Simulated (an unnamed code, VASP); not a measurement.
## Fe: VASP beside the unnamed code

```
Fe
1.0
     4.00414    0.00000    0.00000
    -2.00207    3.46769    0.00000
     0.00000    0.00000   18.45200
Fe
4
Direct
  0.00000 0.00000 0.43356
  0.33333 0.66667 0.47785
  0.66667 0.33333 0.52215
  0.00000 0.00000 0.56644
```

Alike in both runs: task single point; functional PBE; k mesh 11 × 11 × 1; occupations fermi-dirac, width 0.1 eV; collinear spin.

```csv
,VASP,unnamed code
version,VASP 6.6.1,unnamed code
potentials or method,"VASP PAW PBE potentials, release 64 (Fe), cutoff 520 eV","all-electron LAPW, scalar-relativistic"
```

VASP gave:

- rms of the force components (eV/Å): 0.630
- net moment per atom (μB): 2.83
- size of the moment on the site where the two differ most (μB): 2.92

Question: What did the unnamed code give for the same quantities?

Answer: rms of the force components (eV/Å): 0.632; net moment per atom (μB): 2.83; size of the moment on the site where the two differ most (μB): 2.96.

Site moments also hang on the region over which each program counts them. Atom by atom the forces differ by 0.012 eV/Å (rms over components). The unnamed code ran all-electron here, and VASP with PAW potentials.

Run times:

- unnamed code: 86 s of wall time on 2 threads of an Intel Xeon 6975P-C (Granite Rapids), started by `dft run input.yaml --threads 2 --pin off --max-ram 6144MiB --backend cpu --events-out ev --progress --plain --runs-dir out`.

Each run was timed once on a shared host, so it is rough. A run may also have computed things that aren't shown. The unnamed code was a development build. These times show the scale of the cost.
